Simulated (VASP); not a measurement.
# PbO2 (Fm-3m) in VASP: further runs, part 2 of 2

VASP 6.6.1. Earlier steps stand in the parts before.

## (5) Relaxation of cell and atoms, LDA, target pressure 10 GPa, at which the enthalpy is minimised

Contents of INCAR:

```
SYSTEM = PbO2
PREC = Accurate ; ENCUT = 600
EDIFF = 1E-7 ; ISMEAR = -1
SIGMA = 0.05 ; LREAL = .False.
LASPH = .True. ; NELM = 120
ALGO = Normal ; ISIF = 3
LWAVE = .False. ; LCHARG = .False.
IBRION = 2 ; NSW = 80
EDIFFG = -0.03 ; PSTRESS = 100.0
GGA_COMPAT = .False. ; NELMIN = 4
```

Contents of KPOINTS:

```
Automatic mesh
0
Gamma
  6 6 6
  0 0 0
```

Contents of POSCAR:

```
PbO2
1.0
    0.0000000000      2.5700000000      2.5700000000
    2.5700000000      0.0000000000      2.5700000000
    2.5700000000      2.5700000000      0.0000000000
Pb O
1 2
Direct
    0.0000000000      0.0000000000      0.0000000000
    0.2500000000      0.2500000000      0.2500000000
    0.7500000000      0.7500000000      0.7500000000
```

Potentials or basis: VASP PAW LDA potentials, release 64 (Pb_d, O).

Started as:

```sh
> cat potpaw_LDA.64/Pb_d/POTCAR potpaw_LDA.64/O/POTCAR > POTCAR
> mpirun -np 1 vasp_std > vasp.out
```

OUTCAR:

```text
SYSTEM = PbO2
   PREC = Accurate
   ENCUT = 600
   EDIFF = 1E-7
   ISMEAR = -1
   LREAL = .False.
   LASPH = .True.
   NELM = 120
   ISIF = 3
   IBRION = 2
   NSW = 80
   EDIFFG = -0.03
   PSTRESS = 100.0
   NELMIN = 4

 ion  position               nearest neighbor table
   1  0.000  0.000  0.000-   3 2.23   3 2.23   3 2.23   2 2.23   3 2.23   2 2.23   2 2.23   2 2.23

   2  0.250  0.250  0.250-   1 2.23   1 2.23   1 2.23   1 2.23
   3  0.750  0.750  0.750-   1 2.23   1 2.23   1 2.23   1 2.23

  LATTYP: Found a face centered cubic cell.
 ALAT       =     5.1400000000

  Lattice vectors:

 A1 = (   0.0000000000,   2.5700000000,   2.5700000000)
 A2 = (   2.5700000000,   0.0000000000,   2.5700000000)
[... 173 lines left out ...]

  FORCE on cell =-STRESS in cart. coord.  units (eV):
  Direction    XX          YY          ZZ          XY          YZ          ZX
  --------------------------------------------------------------------------------------
  -------------------------------------------------------------------------------------
  Total        3.5006664      3.5006664      3.5006664     -0.0000000      0.0000000     -0.0000000
  in kB      165.2083283    165.2083283    165.2083283     -0.0000000      0.0000000     -0.0000000
  external PRESSURE =      65.2083283 kB  Pullay stress =     100.0000000 kB
[... 65 lines left out ...]
--------------------------------------- Ionic step        3  -------------------------------------------

 number of electron      26.0000000 magnetization

 Free energy of the ion-electron system (eV)
  ---------------------------------------------------
  ext. energy  EPLUGINS =         0.00000000
  ---------------------------------------------------
  free energy    TOTEN  =       -18.08880473 eV

  energy without entropy =      -18.08714594  energy(sigma->0) =      -18.08797533

 E-fermi :   7.1491     XC(G=0): -12.3318

 val. band max:        7.0275981059   @ k =  -0.3333   0.5000   0.1667
 cond. band min:       7.8830991269   @ k =   0.1667   0.1667   0.0000
 fundamental gap:      0.8555010210
 Fermi energy:         7.1490873394

 k-point     1 :       0.0000    0.0000    0.0000
  band No.  band energies     occupation
      1     -12.3570      2.00000
      2      -8.8439      2.00000
      3      -8.8439      2.00000
      4      -8.8439      2.00000
      5      -8.5290      2.00000
      6      -8.4232      2.00000
[... 343 lines left out ...]
  energy  without entropy=      -18.0871459354  energy(sigma->0) =      -18.08797533

  enthalpy is  TOTEN    =       -15.9094314694 eV   P V=        2.1793732640

 reached required accuracy - stopping structural energy minimisation
```

OSZICAR:

```text
N       E                     dE             d eps       ncg     rms          rms(c)
DAV:   1     0.272424395563E+03    0.27242E+03   -0.15651E+04   552   0.212E+03
DAV:   2     0.307360375932E+01   -0.26935E+03   -0.26359E+03   610   0.481E+02
DAV:   3    -0.202878090115E+02   -0.23361E+02   -0.22959E+02   647   0.150E+02
[... 27 lines left out ...]
DAV:   4    -0.180887815486E+02    0.69622E-03   -0.10994E-02   824   0.198E+00    0.696E-02
DAV:   5    -0.180888233360E+02   -0.41787E-04   -0.95111E-04   666   0.310E-01    0.183E-02
DAV:   6    -0.180888107979E+02    0.12538E-04   -0.67766E-05   655   0.207E-01    0.993E-03
DAV:   7    -0.180888047190E+02    0.60788E-05   -0.17831E-05   673   0.582E-02    0.104E-03
DAV:   8    -0.180888047335E+02   -0.14424E-07   -0.38124E-07   633   0.729E-03
   3 F= -.15909431E+02 E0= -.15908602E+02  d E =-.190141E-01
```

Run time: 24 s. Hardware: 1 thread of Intel Xeon 8481C, shared host; peak memory 0.16 GiB.

What came out:

* Free energy: -18.0888 eV
* Relaxed volume: 11.64 Å³/atom
* Relaxed cell: a = 3.669 Å, b = 3.669 Å, c = 3.669 Å, α = 60.00°, β = 60.00°, γ = 60.00°
* Space group after relaxing (to 0.1 Å): Fm-3m (No. 225)
* Energy change on relaxing (the run minimises the enthalpy): -26.5 meV/atom
* Ionic steps: 3
* Pressure after relaxing: 10.0 GPa
* Band gap on the k mesh: zero (bands 13 and 14 overlap by 1.49 eV)

The path:
```
step  energy change (eV)  largest force (eV/Å)  pressure (GPa)  volume (Å³)
   1              0.0000                0.0000           16.52        33.95
   2             -0.1300                0.0000            2.38        36.26
   3             -0.0794                0.0000            9.95        34.92
```

Final structure:
```cif
data_structure
_symmetry_space_group_name_H-M 'P 1'
_symmetry_Int_Tables_number 1
_cell_length_a 3.6688
_cell_length_b 3.6688
_cell_length_c 3.6688
_cell_angle_alpha 60.000
_cell_angle_beta 60.000
_cell_angle_gamma 60.000
_cell_volume 34.92
loop_
_atom_site_label
_atom_site_type_symbol
_atom_site_fract_x
_atom_site_fract_y
_atom_site_fract_z
_atom_site_occupancy
Pb1 Pb 0.00000 0.00000 0.00000 1
O1 O 0.25000 0.25000 0.25000 1
O2 O 0.75000 0.75000 0.75000 1
```

Levels at points of the mesh, in eV from the Fermi level:
```
           k point  band 10  band 11  band 12  band 13  band 14  band 15  band 16  band 17
(0.00, 0.00, 0.00)    -2.30    -1.85    -1.61    -1.61    -1.61     6.95     6.95     6.95
(0.50, 0.00, 0.00)    -3.47    -3.47    -1.72    -1.72     3.22     7.23    10.14    10.14
(0.50, 0.50, 0.00)    -5.46    -0.50    -0.28    -0.28     2.01     6.78     9.24    11.73
```

Caveat: the cell is relaxed towards a set pressure, so the run minimises the enthalpy, not the energy; spin-orbit coupling is left out, which moves the levels of the heavy elements.

## (6) The runs side by side

| task | cell | gap on the mesh (eV) | pressure (GPa) |
| --- | --- | --- | --- |
| relaxation of cell and atoms | relaxed to 20 GPa from a = 3.635 Å, angles 60.0°, 3 atoms | none | 20.0 |
| single point | a = 3.616 Å, angles 60.0°, 3 atoms | none | 20.6 |
| single point | a = 3.666 Å, angles 60.0°, 3 atoms | none | 10.5 |
| relaxation of cell and atoms | relaxed to 10 GPa from a = 3.635 Å, angles 60.0°, 3 atoms | none | 10.0 |

Alike in all rows: level LDA; potentials or basis VASP PAW LDA potentials, release 64 (Pb_d, O); no spin polarisation; k mesh 6 × 6 × 6; cutoff (eV) 600; smearing fermi-dirac 0.05 eV.

Caveats: spin-orbit coupling is left out, which moves the levels of the heavy elements; the cell is relaxed towards a set pressure, so the run minimises the enthalpy, not the energy (at least some runs); the cell stands under pressure (at least some runs).

Total energies depend on the potentials used, so only differences within one code and one set of settings carry meaning.

The gap in the log of VASP goes by the Fermi energy; the results here count the filled bands.